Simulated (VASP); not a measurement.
# Be7Te (P-3) in VASP: notebook

The runs below take Be7Te through single point, relaxation of cell and atoms, with PBE.

Everything below comes from runs of VASP 6.6.1. Logs are shortened: lines on timing, memory, paths and dates and some standing lists are left out, and cuts for length are marked.

## 1. The cell of the first run

Symmetry: P-3, No. 147, trigonal system. The conventional cell has a = 3.877 Å, b = 3.877 Å, c = 14.307 Å, α = 90.00°, β = 90.00°, γ = 120.00°. Within 2.9 Å of Be (site symmetry 1) lie 10 Be at 2.20 to 2.28 Å. Within 3.0 Å of Be (site symmetry 3) lie 3 Be at 2.28 Å and 3 Te at 2.44 Å. Be (site symmetry 1) has 12 Be at 2.22 to 2.25 Å within 2.9 Å. Te (site symmetry 3) has 6 Be at 2.44 to 3.14 Å and 1 Te at 3.14 Å within 3.2 Å.

## 2. Single point, PBE

Input file INCAR:

```
SYSTEM = Be7Te
PREC = Accurate ; ENCUT = 520
EDIFF = 1E-6 ; ISMEAR = 0
SIGMA = 0.2 ; LREAL = Auto
LASPH = .True. ; NELM = 80
ALGO = Normal ; ISIF = 2
LWAVE = .False. ; LCHARG = .False.
GGA = PE ; NBANDS = 34
```

Input file KPOINTS:

```
regular mesh
0
Gamma
  5 5 2
  0 0 0
```

Input file POSCAR:

```
Be7Te
1.0
    3.8765758959      0.0000000000      0.0000000000
   -1.9382879479      3.3572132055      0.0000000000
    0.0000000000      0.0000000000     14.3068236271
Be Te
14 2
Direct
    0.0055126718      0.3399793056      0.1907416784
    0.3333333333      0.6666666667      0.3231617680
    0.6600206944      0.6655333662      0.1907416784
    0.3344666338     -0.0055126718      0.1907416784
    0.6655333662      0.0055126718      0.8092583216
    0.6666666667      0.3333333333      0.6768382320
   -0.0055126718      0.6600206944      0.8092583216
    0.3399793056      0.3344666338      0.8092583216
    0.3338916413      0.0002568576      0.9367119521
    0.0002568576      0.6663652163      0.0632880479
    0.3336347837      0.3338916413      0.0632880479
   -0.0002568576      0.3336347837      0.9367119521
    0.6661083587     -0.0002568576      0.0632880479
    0.6663652163      0.6661083587      0.9367119521
    0.0000000000      0.0000000000      0.6096910002
    0.0000000000      0.0000000000      0.3903089998
```

Potentials or basis: VASP PAW PBE potentials, release 64 (Be, Te).

Run with:

```bash
> cat potpaw_PBE.64/Be/POTCAR potpaw_PBE.64/Te/POTCAR > POTCAR
> mpirun -np 1 vasp_std > vasp.out
```

OUTCAR:

```text
SYSTEM = Be7Te
   PREC = Accurate
   ENCUT = 520
   EDIFF = 1E-6
   ISMEAR = 0
   LREAL = Auto
   LASPH = .True.
   NELM = 80
   ISIF = 2
   GGA = PE

 ion  position               nearest neighbor table
   1  0.006  0.340  0.191-   4 2.20   3 2.20  10 2.23  11 2.23  13 2.25   3 2.25   4 2.25   3 2.26
                             4 2.26   2 2.28
   2  0.333  0.667  0.323-   4 2.28   1 2.28   3 2.28  16 2.44  16 2.44  16 2.44
   3  0.660  0.666  0.191-   4 2.20   1 2.20  11 2.23  13 2.23  10 2.25   4 2.25   1 2.25   1 2.26
                             4 2.26   2 2.28
   4  0.334  0.994  0.191-   1 2.20   3 2.20  13 2.23  10 2.23  11 2.25   3 2.25   1 2.25   1 2.26
                             3 2.26   2 2.28
   5  0.666  0.006  0.809-   7 2.20   8 2.20   9 2.23  12 2.23  14 2.25   8 2.25   7 2.25   7 2.26
                             8 2.26   6 2.28
   6  0.667  0.333  0.677-   5 2.28   7 2.28   8 2.28  15 2.44  15 2.44  15 2.44
   7  0.994  0.660  0.809-   5 2.20   8 2.20  12 2.23  14 2.23   9 2.25   8 2.25   5 2.25   8 2.26
                             5 2.26   6 2.28
   8  0.340  0.334  0.809-   5 2.20   7 2.20  14 2.23   9 2.23  12 2.25   5 2.25   7 2.25   7 2.26
                             5 2.26   6 2.28
   9  0.334  0.000  0.937-  13 2.22   5 2.23  11 2.23  10 2.23   8 2.23  14 2.24  12 2.24  12 2.24
                            14 2.24  12 2.24  14 2.24   7 2.25
  10  0.000  0.666  0.063-  12 2.22   1 2.23   9 2.23  14 2.23   4 2.23  11 2.24  13 2.24  13 2.24
                            11 2.24  11 2.24  13 2.24   3 2.25
  11  0.334  0.334  0.063-  14 2.22   3 2.23   9 2.23  12 2.23   1 2.23  13 2.24  10 2.24  13 2.24
                            10 2.24  10 2.24  13 2.24   4 2.25
  12  1.000  0.334  0.937-  10 2.22   7 2.23  13 2.23  11 2.23   5 2.23  14 2.24   9 2.24   9 2.24
                            14 2.24  14 2.24   9 2.24   8 2.25
  13  0.666  1.000  0.063-   9 2.22   4 2.23  14 2.23  12 2.23   3 2.23  11 2.24  10 2.24  10 2.24
                            11 2.24  10 2.24  11 2.24   1 2.25
  14  0.666  0.666  0.937-  11 2.22   8 2.23  13 2.23  10 2.23   7 2.23   9 2.24  12 2.24   9 2.24
                            12 2.24  12 2.24   9 2.24   5 2.25
  15  0.000  0.000  0.610-   6 2.44   6 2.44   6 2.44  16 3.14
  16  0.000  0.000  0.390-   2 2.44   2 2.44   2 2.44  15 3.14

  LATTYP: Found a hexagonal cell.
 ALAT       =     3.8765758959
 C/A-ratio  =     3.6905826201

  Lattice vectors:

 A1 = (   3.8765758959,   0.0000000000,   0.0000000000)
 A2 = (  -1.9382879479,   3.3572132055,   0.0000000000)
 A3 = (   0.0000000000,   0.0000000000,  14.3068236271)

Analysis of symmetry for initial positions (statically):
=====================================================================
 Subroutine PRICEL returns:
 Original cell was already a primitive cell.

 Routine SETGRP: Setting up the symmetry group for a
 hexagonal supercell.

 Subroutine GETGRP returns: Found  6 space group operations
 (whereof  6 operations were pure point group operations)
 out of a pool of 24 trial point group operations.

The static configuration has the point symmetry S_6 .

Analysis of symmetry for dynamics (positions and initial velocities):
=====================================================================
 Subroutine PRICEL returns:
 Original cell was already a primitive cell.

 Routine SETGRP: Setting up the symmetry group for a
 hexagonal supercell.

 Subroutine GETGRP returns: Found  6 space group operations
 (whereof  6 operations were pure point group operations)
 out of a pool of 24 trial point group operations.

The dynamic configuration has the point symmetry S_6 .

 Subroutine INISYM returns: Found  6 space group operations
 (whereof  6 operations are pure point group operations),
 and found     1 'primitive' translations

----------------------------------------------------------------------------------------

                                     Primitive cell

  volume of cell :     186.1960

  direct lattice vectors                    reciprocal lattice vectors
     3.876575896  0.000000000  0.000000000     0.257959608  0.148933049  0.000000000
    -1.938287948  3.357213205  0.000000000     0.000000000  0.297866099  0.000000000
     0.000000000  0.000000000 14.306823627     0.000000000  0.000000000  0.069896717

  length of vectors
     3.876575896  3.876575896 14.306823627     0.297866099  0.297866099  0.069896717

  position of ions in fractional coordinates (direct lattice)
     0.005512672  0.339979306  0.190741678
     0.333333333  0.666666667  0.323161768
     0.660020694  0.665533366  0.190741678
     0.334466634  0.994487328  0.190741678
     0.665533366  0.005512672  0.809258322
     0.666666667  0.333333333  0.676838232
[... 8 lines left out ...]
     0.000000000  0.000000000  0.609691000
     0.000000000  0.000000000  0.390309000

  ion indices of the primitive-cell ions
   primitive index   ion index
                 1           1
                 2           2
                 3           3
                 4           4
                 5           5
                 6           6
[... 8 lines left out ...]
                15          15
                16          16

----------------------------------------------------------------------------------------

 KPOINTS: regular mesh

Automatic generation of k-mesh.
 Grid dimensions read from file:
 generate k-points for:    5    5    2

 Generating k-lattice:

  Cartesian coordinates                     Fractional coordinates (reciprocal lattice)
     0.051591922  0.029786610  0.000000000     0.200000000  0.000000000  0.000000000
     0.000000000  0.059573220  0.000000000     0.000000000  0.200000000  0.000000000
     0.000000000  0.000000000  0.034948358     0.000000000  0.000000000  0.500000000

  Length of vectors
     0.059573220  0.059573220  0.034948358

  Shift w.r.t. Gamma in fractional coordinates (k-lattice)
     0.000000000  0.000000000  0.000000000

 Subroutine IBZKPT returns following result:
 ===========================================

 Found     10 irreducible k-points:

 Following reciprocal coordinates:
            Coordinates               Weight
  0.000000  0.000000  0.000000      1.000000
  0.200000 -0.000000  0.000000      6.000000
  0.400000 -0.000000  0.000000      6.000000
[... 15 lines left out ...]
 SYSTEM =  Be7Te
   PREC   = accura    normal or accurate (medium, high low for compatibility)
   ISTART =      0    job   : 0-new  1-cont  2-samecut
   ICHARG =      2    charge: 1-file 2-atom 10-const
   ISPIN  =      1    spin polarized calculation?
   LNONCOLLINEAR =      F non collinear calculations
   LSORBIT =      F    spin-orbit coupling
   LASPH  =      T    aspherical Exc in radial PAW
   ENCUT  =  520.0 eV  38.22 Ry    6.18 a.u.   7.21  7.21 26.60*2*pi/ulx,y,z
   NELM   =     80;   NELMIN=  2; NELMDL= -5     # of ELM steps
   EDIFF  = 0.1E-05   stopping-criterion for ELM
   LREAL  =      T    real-space projection
   EDIFFG = 0.1E-04   stopping-criterion for IOM
   NSW    =      0    number of steps for IOM
[... 5 lines left out ...]
   TEBEG  =    0.0;   TEEND  =   0.0 temperature during run
   PSTRESS=    0.0 pullay stress
   NELECT =      40.0000    total number of electrons
   NUPDOWN=      -1.0000    fix difference up-down
   EMIN   =  10.00;   EMAX   =-10.00  energy-range for DOS
   EFERMI =   0.00;   METHOD = LEGACY
   ISMEAR =     0;   SIGMA  =   0.20  broadening in eV -4-tet -1-fermi 0-gaus
   EFERMI_NEDOS =   21; number of points for ismear=-14 and -15
   IALGO  =     38    algorithm
   IMIX   =      4    mixing-type and parameters
     AMIX     =   0.40;   BMIX     =  1.00
     AMIX_MAG =   1.60;   BMIX_MAG =  1.00
  volume/ion in A,a.u.               =      11.64        78.53
  Fermi-wavevector in a.u.,A,eV,Ry     =   0.980478  1.852835 13.079795  0.961338
  Thomas-Fermi vector in A             =   2.111412
   LORBIT       =      0    0 simple, 1 ext, 2 COOP (PROOUT), +10 PAW based schemes
   GGA     = PE    functional components
   LHFCALC =     F    Hartree Fock is set to
   AEXX    =    0.0000 exact exchange contribution
   IVDW    =     0    specifies the selected vdW correction
   LEPSILON=     F    determine dielectric tensor
   LRPA    =     F    only Hartree local field effects (RPA)
 non-spin polarized calculation
 Gauss-broadening in eV      SIGMA  =   0.20
  energy-cutoff  :      520.00
  volume of cell :      186.20
 maximum number of plane-waves:      5034
 NGX is ok and might be reduce to    30

 number of electron      39.9999998 magnetization

 Free energy of the ion-electron system (eV)
  ---------------------------------------------------
  ext. energy  EPLUGINS =         0.00000000
  ---------------------------------------------------
  free energy    TOTEN  =       -58.04180863 eV

  energy without entropy =      -57.99747082  energy(sigma->0) =      -58.01963973

 E-fermi :   6.1451     XC(G=0):  -9.8751

 val. band max:        6.1377177188   @ k =   0.4000  -0.0000   0.5000
 cond. band min:       6.1488322522   @ k =   0.0000   0.0000   0.5000
 fundamental gap:      0.0111145333
 Fermi energy:         6.1450731574

 k-point     1 :       0.0000    0.0000    0.0000
  band No.  band energies     occupation
      1      -6.9271      2.00000
      2      -6.2283      2.00000
      3      -4.3998      2.00000
      4      -3.1658      2.00000
      5      -1.6565      2.00000
      6       0.6260      2.00000
[... 24 lines left out ...]
     31       9.5258      0.00000
     32       9.5971      0.00000

 k-point     2 :       0.2000   -0.0000    0.0000
  band No.  band energies     occupation
      1      -6.6017      2.00000
      2      -5.8925      2.00000
      3      -4.0086      2.00000
      4      -2.7777      2.00000
      5      -1.2699      2.00000
      6       0.9791      2.00000
[... 24 lines left out ...]
     31      10.4082      0.00000
     32      10.5073      0.00000

 k-point     3 :       0.4000   -0.0000    0.0000
  band No.  band energies     occupation
      1      -5.9160      2.00000
      2      -5.1693      2.00000
      3      -2.8402      2.00000
      4      -1.6606      2.00000
      5      -0.9055      2.00000
      6      -0.3614      2.00000
[... 24 lines left out ...]
     31      10.8741      0.00000
     32      11.8176      0.00000

 k-point     4 :       0.2000    0.2000    0.0000
  band No.  band energies     occupation
      1      -6.0759      2.00000
      2      -5.3411      2.00000
      3      -3.2292      2.00000
      4      -2.0197      2.00000
      5      -0.5672      2.00000
      6       0.5803      2.00000
[... 164 lines left out ...]
     31      10.9344      0.00000
     32      11.6653      0.00000

 k-point     9 :       0.2000    0.2000    0.5000
  band No.  band energies     occupation
      1      -6.0756      2.00000
      2      -5.3422      2.00000
      3      -3.2105      2.00000
      4      -2.0969      2.00000
      5      -0.2907      2.00000
      6       0.5085      2.00000
[... 24 lines left out ...]
     31      10.9662      0.00000
     32      11.0806      0.00000

 k-point    10 :       0.4000    0.2000    0.5000
  band No.  band energies     occupation
      1      -5.6579      2.00000
      2      -4.8909      2.00000
      3      -1.7070      2.00000
      4      -1.6463      2.00000
      5      -0.7766      2.00000
      6      -0.5609      2.00000
[... 24 lines left out ...]
     31      11.5374      0.00000
     32      12.0468      0.00000
 [bands above 32 left out]

------------------------ aborting loop because EDIFF is reached ----------------------------------------

  FORCE on cell =-STRESS in cart. coord.  units (eV):
  Direction    XX          YY          ZZ          XY          YZ          ZX
  --------------------------------------------------------------------------------------
  -------------------------------------------------------------------------------------
  Total        0.1587469      0.1587469     -0.2004444     -0.0000001      0.0000000      0.0000000
  in kB        1.3659831      1.3659831     -1.7247815     -0.0000006      0.0000000      0.0000000
  external PRESSURE =       0.3357283 kB  Pullay stress =       0.0000000 kB

 VOLUME and BASIS-vectors are now :
 -----------------------------------------------------------------------------
  energy-cutoff  :      520.00
  volume of cell :      186.20
      direct lattice vectors                 reciprocal lattice vectors
     3.876575896  0.000000000  0.000000000     0.257959608  0.148933049  0.000000000
    -1.938287948  3.357213205  0.000000000     0.000000000  0.297866099  0.000000000
     0.000000000  0.000000000 14.306823627     0.000000000  0.000000000  0.069896717

 POSITION                                       TOTAL-FORCE (eV/Angst)
 -----------------------------------------------------------------------------------
     -0.63761      1.14138      2.72891        -0.049344     -0.004820     -0.015958
     -0.00000      2.23814      4.62342         0.000000      0.000000     -0.001370
      1.26863      2.23434      2.72891         0.028847     -0.040323     -0.015958
     -0.63102      3.33871      2.72891         0.020497      0.045143     -0.015958
      2.56931      0.01851     11.57792        -0.020497     -0.045143      0.015958
      1.93829      1.11907      9.68341         0.000000      0.000000      0.001370
[... 8 lines left out ...]
      0.00000      0.00000      8.72274         0.000000      0.000000      0.020241
      0.00000      0.00000      5.58408         0.000000      0.000000     -0.020241
 -----------------------------------------------------------------------------------
    total drift:                               -0.000000     -0.000000     -0.000000

  FREE ENERGIE OF THE ION-ELECTRON SYSTEM (eV)
  ---------------------------------------------------
  free  energy   TOTEN  =       -58.0418086272 eV

  energy  without entropy=      -57.9974708231  energy(sigma->0) =      -58.01963973
```

It took 82 s on 1 thread of Intel Xeon Platinum 8488C (Sapphire Rapids), shared host; peak memory 0.31 GiB.

Results:

```yaml
Free_energy: -58.0418 eV
Pressure: 0.0 GPa
Largest_force: 0.063 eV/Å
Band_gap_on_the_k_mesh: zero (bands 20 and 21 overlap by 0.39 eV)
```

Forces in eV/Å, atoms in the order of the input:
```
Be  -0.049 -0.005 -0.016
Be   0.000  0.000 -0.001
Be   0.029 -0.040 -0.016
Be   0.020  0.045 -0.016
Be  -0.020 -0.045  0.016
Be   0.000  0.000  0.001
Be   0.049  0.005  0.016
Be  -0.029  0.040  0.016
Be   0.021  0.001  0.059
Be   0.012 -0.018 -0.059
Be   0.010  0.019 -0.059
Be  -0.012  0.018  0.059
Be  -0.021 -0.001 -0.059
Be  -0.010 -0.019  0.059
Te   0.000  0.000  0.020
Te   0.000  0.000 -0.020
```

Levels at points of the mesh, in eV from the Fermi level:
```tsv
k point	band 18	band 19	band 20	band 21	band 22	band 23
(0.00, 0.00, 0.00)	-0.49	-0.27	-0.17	0.25	0.25	0.32
(0.00, 0.00, 0.50)	-0.49	-0.25	0.00	0.25	0.25	0.34
```

Caveat: the k points lie up to 0.37 Å⁻¹ apart; semilocal functionals underestimate gaps, and a narrow one can read as zero; spin-orbit coupling is left out, which moves the levels of the heavy elements.

## 3. Relaxation of cell and atoms, PBE

This run uses another cell than the first one, of 11.20 Å³/atom.

Input file INCAR:

```
PREC = Accurate
ENCUT = 600
EDIFF = 1E-6
ISMEAR = 0
SIGMA = 0.2
LREAL = Auto
LASPH = T
NELM = 80
ALGO = Normal
ISIF = 3
LWAVE = F
LCHARG = F
GGA = PE
IBRION = 2
NSW = 36
EDIFFG = -0.08
```

Input file KPOINTS:

```
Automatic mesh
0
Gamma
  5 5 2
```

Input file POSCAR:

```
Be7Te
1.0
    3.9600000000      0.0000000000      0.0000000000
   -1.9800000000      3.4294606000      0.0000000000
    0.0000000000      0.0000000000     13.2000000000
Be Te
14 2
Direct
    0.0000000000      0.3333000000      0.2050000000
    0.3333333300      0.6666666700      0.3370000000
    0.6667000000      0.6667000000      0.2050000000
    0.3333000000      0.0000000000      0.2050000000
    0.6667000000      0.0000000000      0.7950000000
    0.6666666700      0.3333333300      0.6630000000
    0.0000000000      0.6667000000      0.7950000000
    0.3333000000      0.3333000000      0.7950000000
    0.3333000000      0.0000000000      0.9320000000
    0.0000000000      0.6667000000      0.0680000000
    0.3333000000      0.3333000000      0.0680000000
    0.0000000000      0.3333000000      0.9320000000
    0.6667000000      0.0000000000      0.0680000000
    0.6667000000      0.6667000000      0.9320000000
    0.0000000000      0.0000000000      0.6080000000
    0.0000000000      0.0000000000      0.3920000000
```

Potentials or basis: VASP PAW PBE potentials, release 64 (Be, Te).

Run with:

```bash
> cat potpaw_PBE.64/Be/POTCAR potpaw_PBE.64/Te/POTCAR > POTCAR
> mpirun -np 1 vasp_std > vasp.out
```

It took 5.5 min on 1 thread of Intel Xeon Platinum 8488C (Sapphire Rapids), shared host; peak memory 0.36 GiB.

The run converged. Its results:

```
Free energy                           : -58.0421 eV
Relaxed volume                        : 11.61 Å³/atom
Relaxed cell                          : a = 3.874 Å, b = 3.874 Å, c = 14.298 Å, α = 90.00°, β = 90.00°, γ = 120.00°
Space group after relaxing (to 0.1 Å) : P-3 (No. 147)
Energy gained by relaxing             : 61.5 meV/atom
Ionic steps                           : 9
Pressure after relaxing               : 0.3 GPa
Largest force after relaxing          : 0.072 eV/Å
Band gap on the k mesh                : zero (bands 20 and 21 overlap by 0.39 eV)
```

Forces on the atoms (eV/Å):
```
Be   0.010  0.034  0.028
Be   0.000  0.000 -0.072
Be  -0.035 -0.008  0.028
Be   0.024 -0.026  0.028
Be  -0.024  0.026 -0.028
Be   0.000  0.000  0.072
Be  -0.010 -0.034 -0.028
Be   0.035  0.008 -0.028
Be   0.026 -0.010 -0.013
Be   0.004 -0.027  0.013
Be   0.022  0.017  0.013
Be  -0.004  0.027 -0.013
Be  -0.026  0.010  0.013
Be  -0.022 -0.017 -0.013
Te   0.000  0.000  0.003
Te   0.000  0.000 -0.003
```

Step by step:
```csv
step,energy change (eV),largest force (eV/Å),pressure (GPa),volume (Å³)
1,0.0000,0.6344,2.12,179.26
2,-0.5399,0.4630,0.23,182.98
3,-0.6581,0.6358,-0.70,185.99
4,-0.6598,0.6147,-0.67,185.67
5,-0.7670,0.4469,-0.29,184.87
6,-0.8556,0.7107,0.71,183.17
7,-0.9366,0.4615,0.21,184.50
8,-0.9576,0.3495,-0.15,185.86
9,-0.9833,0.0723,0.35,185.79
```

Final structure:
```cif
data_structure
_symmetry_space_group_name_H-M 'P 1'
_symmetry_Int_Tables_number 1
_cell_length_a 3.8736
_cell_length_b 3.8736
_cell_length_c 14.2975
_cell_angle_alpha 90.000
_cell_angle_beta 90.000
_cell_angle_gamma 120.000
_cell_volume 185.79
loop_
_atom_site_label
_atom_site_type_symbol
_atom_site_fract_x
_atom_site_fract_y
_atom_site_fract_z
_atom_site_occupancy
Be1 Be 0.00378 0.33926 0.18982 1
Be2 Be 0.33333 0.66667 0.32317 1
Be3 Be 0.66074 0.66452 0.18982 1
Be4 Be 0.33548 0.99622 0.18982 1
Be5 Be 0.66452 0.00378 0.81018 1
Be6 Be 0.66667 0.33333 0.67683 1
Be7 Be 0.99622 0.66074 0.81018 1
Be8 Be 0.33926 0.33548 0.81018 1
Be9 Be 0.33407 0.00075 0.93743 1
Be10 Be 0.00075 0.66668 0.06257 1
Be11 Be 0.33332 0.33407 0.06257 1
Be12 Be 0.99925 0.33332 0.93743 1
Be13 Be 0.66593 0.99925 0.06257 1
Be14 Be 0.66668 0.66593 0.93743 1
Te1 Te 0.00000 0.00000 0.61009 1
Te2 Te 0.00000 0.00000 0.38991 1
```

Levels at points of the mesh, in eV from the Fermi level:
```csv
k point,band 18,band 19,band 20,band 21,band 22,band 23
"(0.00, 0.00, 0.00)",-0.53,-0.26,-0.17,0.25,0.25,0.32
"(0.00, 0.00, 0.50)",-0.53,-0.25,0.02,0.26,0.26,0.34
```

Caveat: the k points lie up to 0.37 Å⁻¹ apart in the final cell; semilocal functionals underestimate gaps, and a narrow one can read as zero; spin-orbit coupling is left out, which moves the levels of the heavy elements; the relaxation stopped at a loose force limit of 0.08 eV/Å, so its end isn't a converged minimum.
